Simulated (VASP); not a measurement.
# Cl (Im-3m) in VASP: single point with PBEsol

Aim: the single point of Cl with PBEsol.

All numbers are computed with VASP 6.6.1; they aren't measurements. Logs are shortened: lines on timing, memory, paths and dates and some standing lists are left out, and cuts for length are marked.

## 1. The cell of the first run

The structure is cubic, space group Im-3m (No. 229). The conventional cell has a = 2.675 Å, b = 2.675 Å, c = 2.675 Å, α = 90.00°, β = 90.00°, γ = 90.00°. Within 3.1 Å of Cl (site symmetry m-3m) lie 14 Cl at 2.32 to 2.67 Å.

## 2. Single point, PBEsol

Input file INCAR:

```
ALGO = Normal
EDIFF = 1E-6
ENCUT = 500
GGA = PS
GGA_COMPAT = False
ISIF = 2
ISMEAR = -1
LASPH = True
LCHARG = False
LREAL = False
LWAVE = False
NBANDS = 10
NELM = 120
PREC = Accurate
SIGMA = 0.08
```

Input file KPOINTS:

```
k-points
0
Gamma
  19 19 19
```

Input file POSCAR:

```
Cl
1.0
   -1.3373381052      1.3373381052      1.3373381052
    1.3373381052     -1.3373381052      1.3373381052
    1.3373381052      1.3373381052     -1.3373381052
Cl
1
Direct
    0.0000000000      0.0000000000      0.0000000000
```

Potentials or basis: VASP PAW PBE potentials, release 64 (Cl).

The run is started by

```bash
cat potpaw_PBE.64/Cl/POTCAR > POTCAR
mpirun -np 1 vasp_std > vasp.out
```

OUTCAR:

```text
EDIFF = 1E-6
   ENCUT = 500
   GGA = PS
   ISIF = 2
   ISMEAR = -1
   LASPH = True
   LREAL = False
   NELM = 120
   PREC = Accurate

 ion  position               nearest neighbor table
   1  0.000  0.000  0.000-

  LATTYP: Found a body centered cubic cell.
 ALAT       =     2.6746762104

  Lattice vectors:

 A1 = (  -1.3373381052,   1.3373381052,   1.3373381052)
 A2 = (   1.3373381052,  -1.3373381052,   1.3373381052)
 A3 = (   1.3373381052,   1.3373381052,  -1.3373381052)

Analysis of symmetry for initial positions (statically):
=====================================================================
 Subroutine PRICEL returns:
 Original cell was already a primitive cell.

 Routine SETGRP: Setting up the symmetry group for a
 body centered cubic supercell.

 Subroutine GETGRP returns: Found 48 space group operations
 (whereof 48 operations were pure point group operations)
 out of a pool of 48 trial point group operations.

The static configuration has the point symmetry O_h .

Analysis of symmetry for dynamics (positions and initial velocities):
=====================================================================
 Subroutine PRICEL returns:
 Original cell was already a primitive cell.

 Routine SETGRP: Setting up the symmetry group for a
 body centered cubic supercell.

 Subroutine GETGRP returns: Found 48 space group operations
 (whereof 48 operations were pure point group operations)
 out of a pool of 48 trial point group operations.

The dynamic configuration has the point symmetry O_h .

 Subroutine INISYM returns: Found 48 space group operations
 (whereof 48 operations are pure point group operations),
 and found     1 'primitive' translations

----------------------------------------------------------------------------------------

                                     Primitive cell

  volume of cell :       9.5672

  direct lattice vectors                    reciprocal lattice vectors
    -1.337338105  1.337338105  1.337338105     0.000000000  0.373877031  0.373877031
     1.337338105 -1.337338105  1.337338105     0.373877031  0.000000000  0.373877031
     1.337338105  1.337338105 -1.337338105     0.373877031  0.373877031  0.000000000

  length of vectors
     2.316337545  2.316337545  2.316337545     0.528741968  0.528741968  0.528741968

  position of ions in fractional coordinates (direct lattice)
     0.000000000  0.000000000  0.000000000

  ion indices of the primitive-cell ions
   primitive index   ion index
                 1           1

----------------------------------------------------------------------------------------

 KPOINTS: k-points

Automatic generation of k-mesh.
 Grid dimensions read from file:
 generate k-points for:   19   19   19

 Generating k-lattice:

  Cartesian coordinates                     Fractional coordinates (reciprocal lattice)
     0.000000000  0.019677738  0.019677738     0.052631579  0.000000000  0.000000000
     0.019677738  0.000000000  0.019677738     0.000000000  0.052631579  0.000000000
     0.019677738  0.019677738  0.000000000     0.000000000  0.000000000  0.052631579

  Length of vectors
     0.027828525  0.027828525  0.027828525

  Shift w.r.t. Gamma in fractional coordinates (k-lattice)
     0.000000000  0.000000000  0.000000000

 Subroutine IBZKPT returns following result:
 ===========================================

 Found    220 irreducible k-points:

 Following reciprocal coordinates:
            Coordinates               Weight
  0.000000  0.000000  0.000000      1.000000
  0.052632  0.000000  0.000000     12.000000
  0.105263  0.000000  0.000000     12.000000
  0.157895  0.000000  0.000000     12.000000
  0.210526  0.000000  0.000000     12.000000
  0.263158  0.000000  0.000000     12.000000
[... 16 lines left out ...]
  0.263158  0.105263  0.000000     48.000000
  0.315789  0.105263  0.000000     48.000000
 [... further k-points ...]
   k-points           NKPTS =    220   k-points in BZ     NKDIM =    220   number of bands    NBANDS=     10
   number of dos      NEDOS =    301   number of ions     NIONS =      1
   total plane-waves  NPLWV =   5832
   dimension x,y,z NGX =    18 NGY =   18 NGZ =   18
   dimension x,y,z NGXF=    36 NGYF=   36 NGZF=   36
   ions per type =               1
   NGX,Y,Z   is equivalent  to a cutoff of  12.92, 12.92, 12.92 a.u.
   NGXF,Y,Z  is equivalent  to a cutoff of  25.84, 25.84, 25.84 a.u.
 SYSTEM =  unknown system
   PREC   = accura    normal or accurate (medium, high low for compatibility)
   ISTART =      0    job   : 0-new  1-cont  2-samecut
   ICHARG =      2    charge: 1-file 2-atom 10-const
   ISPIN  =      1    spin polarized calculation?
   LNONCOLLINEAR =      F non collinear calculations
   LSORBIT =      F    spin-orbit coupling
   LASPH  =      T    aspherical Exc in radial PAW
   ENCUT  =  500.0 eV  36.75 Ry    6.06 a.u.   4.22  4.22  4.22*2*pi/ulx,y,z
   NELM   =    120;   NELMIN=  2; NELMDL= -5     # of ELM steps
   EDIFF  = 0.1E-05   stopping-criterion for ELM
   LREAL  =      F    real-space projection
   EDIFFG = 0.1E-04   stopping-criterion for IOM
   NSW    =      0    number of steps for IOM
   IBRION =     -1    ionic relax: 0-MD 1-quasi-New 2-CG
   NFREE  =      0    steps in history (QN), initial steepest desc. (CG)
   ISIF   =      2    stress and relaxation
   ISYM   =      2    0-nonsym 1-usesym 2-fastsym
   POTIM  = 0.5000    time-step for ionic-motion
   TEBEG  =    0.0;   TEEND  =   0.0 temperature during run
   PSTRESS=    0.0 pullay stress
   NELECT =       7.0000    total number of electrons
   NUPDOWN=      -1.0000    fix difference up-down
   EMIN   =  10.00;   EMAX   =-10.00  energy-range for DOS
   EFERMI =   0.00;   METHOD = LEGACY
   ISMEAR =    -1;   SIGMA  =   0.08  broadening in eV -4-tet -1-fermi 0-gaus
   EFERMI_NEDOS =   21; number of points for ismear=-14 and -15
   IALGO  =     38    algorithm
   IMIX   =      4    mixing-type and parameters
     AMIX     =   0.40;   BMIX     =  1.00
     AMIX_MAG =   1.60;   BMIX_MAG =  1.00
  volume/ion in A,a.u.               =       9.57        64.56
  Fermi-wavevector in a.u.,A,eV,Ry     =   1.475184  2.787694 29.608575  2.176169
  Thomas-Fermi vector in A             =   2.589864
   LORBIT       =      0    0 simple, 1 ext, 2 COOP (PROOUT), +10 PAW based schemes
   GGA     = PS    functional components
   LHFCALC =     F    Hartree Fock is set to
   AEXX    =    0.0000 exact exchange contribution
   IVDW    =     0    specifies the selected vdW correction
   LEPSILON=     F    determine dielectric tensor
   LRPA    =     F    only Hartree local field effects (RPA)
 non-spin polarized calculation
  energy-cutoff  :      500.00
  volume of cell :        9.57
 maximum number of plane-waves:       250
 NGX is ok and might be reduce to    18

 number of electron       7.0000001 magnetization

 Free energy of the ion-electron system (eV)
  ---------------------------------------------------
  ext. energy  EPLUGINS =         0.00000000
  ---------------------------------------------------
  free energy    TOTEN  =         1.34700639 eV

  energy without entropy =        1.36062303  energy(sigma->0) =        1.35381471

 E-fermi :  15.8421     XC(G=0): -13.9374

 val. band max:       15.8263526930   @ k =  -0.3684   0.4737   0.1053
 cond. band min:      15.8428638605   @ k =  -0.3158   0.3684   0.1053
 fundamental gap:      0.0165111674
 Fermi energy:        15.8421406187

 k-point     1 :       0.0000    0.0000    0.0000
  band No.  band energies     occupation
      1      -9.3959      2.00000
      2      18.7161      0.00000
      3      18.7161      0.00000
      4      18.7161      0.00000
      5      28.8041      0.00000
      6      28.8041      0.00000
      7      28.8041      0.00000
      8      34.0335      0.00000
      9      34.0335      0.00000
     10      36.5264      0.00000

 k-point     2 :       0.0526    0.0000    0.0000
  band No.  band energies     occupation
      1      -9.2928      2.00000
      2      18.1950      0.00000
      3      18.4645      0.00000
      4      18.6745      0.00000
      5      28.5137      0.00000
      6      28.8186      0.00000
      7      29.2511      0.00000
      8      33.3607      0.00000
      9      33.9252      0.00000
     10      36.8037      0.00000

 k-point     3 :       0.1053    0.0000    0.0000
  band No.  band energies     occupation
      1      -8.9839      2.00000
      2      16.8002      0.00001
      3      17.8253      0.00000
      4      18.5532      0.00000
      5      27.7750      0.00000
      6      28.5362      0.00000
      7      30.4757      0.00000
      8      32.5543      0.00000
      9      33.7204      0.00000
     10      37.6188      0.00000

 k-point     4 :       0.1579    0.0000    0.0000
  band No.  band energies     occupation
      1      -8.4715      2.00000
      2      14.8542      1.99999
      3      17.0102      0.00000
      4      18.3636      0.00000
      5      26.8323      0.00000
      6      27.6351      0.00000
      7      32.2605      0.00000
      8      32.5844      0.00000
      9      33.6179      0.00000
     10      38.8750      0.00000

 k-point     5 :       0.2105    0.0000    0.0000
  band No.  band energies     occupation
      1      -7.7598      2.00000
      2      12.6251      2.00000
      3      16.1775      0.02978
      4      18.1250      0.00000
      5      25.8681      0.00000
      6      26.4917      0.00000
      7      33.1858      0.00000
      8      33.7410      0.00000
      9      34.4368      0.00000
     10      40.4097      0.00000

 k-point     6 :       0.2632    0.0000    0.0000
  band No.  band energies     occupation
      1      -6.8564      2.00000
      2      10.2945      2.00000
      3      15.4165      1.99026
      4      17.8642      0.00000
      5      24.9860      0.00000
      6      25.4299      0.00000
      7      34.0464      0.00000
      8      34.1386      0.00000
      9      36.8949      0.00000
     10      42.0032      0.00000
[... 183 lines left out ...]
 k-point    21 :       0.1579    0.1053    0.0000
  band No.  band energies     occupation
      1      -7.4566      2.00000
      2      12.3941      2.00000
      3      15.2048      1.99931
      4      17.3566      0.00000
      5      26.1864      0.00000
      6      27.4198      0.00000
      7      31.8301      0.00000
      8      33.5727      0.00000
      9      35.8850      0.00000
     10      41.4886      0.00000

 k-point    22 :       0.2105    0.1053   -0.0000
  band No.  band energies     occupation
      1      -6.5573      2.00000
      2      10.3096      2.00000
      3      14.1912      2.00000
      4      16.9757      0.00000
      5      25.4998      0.00000
      6      26.8795      0.00000
      7      32.2311      0.00000
      8      35.2165      0.00000
      9      37.1008      0.00000
     10      43.0428      0.00000

 k-point    23 :       0.2632    0.1053    0.0000
  band No.  band energies     occupation
      1      -5.4820      2.00000
      2       8.1303      2.00000
      3      13.3939      2.00000
      4      16.6228      0.00012
      5      24.8619      0.00000
      6      26.4281      0.00000
      7      32.8061      0.00000
      8      36.7398      0.00000
      9      38.7658      0.00000
     10      43.8784      0.00000

 k-point    24 :       0.3158    0.1053    0.0000
  band No.  band energies     occupation
      1      -4.2621      2.00000
      2       6.0093      2.00000
      3      12.8047      2.00000
      4      16.3267      0.00467
      5      24.3384      0.00000
      6      26.0871      0.00000
      7      33.6092      0.00000
      8      37.6805      0.00000
      9      40.8494      0.00000
     10      43.6323      0.00000

 [... further k-points ...]

------------------------ aborting loop because EDIFF is reached ----------------------------------------

  FORCE on cell =-STRESS in cart. coord.  units (eV):
  Direction    XX          YY          ZZ          XY          YZ          ZX
  --------------------------------------------------------------------------------------
  -------------------------------------------------------------------------------------
  Total        9.5369459      9.5369459      9.5369459      0.0000000      0.0000000     -0.0000000
  in kB     1597.1152260   1597.1152260   1597.1152260      0.0000000      0.0000000     -0.0000000
  external PRESSURE =    1597.1152260 kB  Pullay stress =       0.0000000 kB

 VOLUME and BASIS-vectors are now :
 -----------------------------------------------------------------------------
  energy-cutoff  :      500.00
  volume of cell :        9.57
      direct lattice vectors                 reciprocal lattice vectors
    -1.337338105  1.337338105  1.337338105     0.000000000  0.373877031  0.373877031
     1.337338105 -1.337338105  1.337338105     0.373877031  0.000000000  0.373877031
     1.337338105  1.337338105 -1.337338105     0.373877031  0.373877031  0.000000000

 POSITION                                       TOTAL-FORCE (eV/Angst)
 -----------------------------------------------------------------------------------
      0.00000      0.00000      0.00000         0.000000     -0.000000      0.000000
 -----------------------------------------------------------------------------------
    total drift:                                0.000000     -0.000000      0.000000

  FREE ENERGIE OF THE ION-ELECTRON SYSTEM (eV)
  ---------------------------------------------------
  free  energy   TOTEN  =         1.3470063888 eV

  energy  without entropy=        1.3606230301  energy(sigma->0) =        1.35381471
```

Wall time 16 s (1 thread of Intel Xeon 8481C, shared host); peak memory 0.12 GiB.

Results:

| Property | Result |
| --- | --- |
| Free energy | 1.3470 eV |
| Pressure | 159.7 GPa |
| Band gap on the k mesh | zero (an odd number of electrons rules out a gap without spin polarisation) |

Caveat: the cell stands under pressure; the PAW data sets were made with another functional, which shifts forces and pressure a little; an odd number of electrons without spin polarisation forces a metal; a magnetic or distorted state may lie lower.
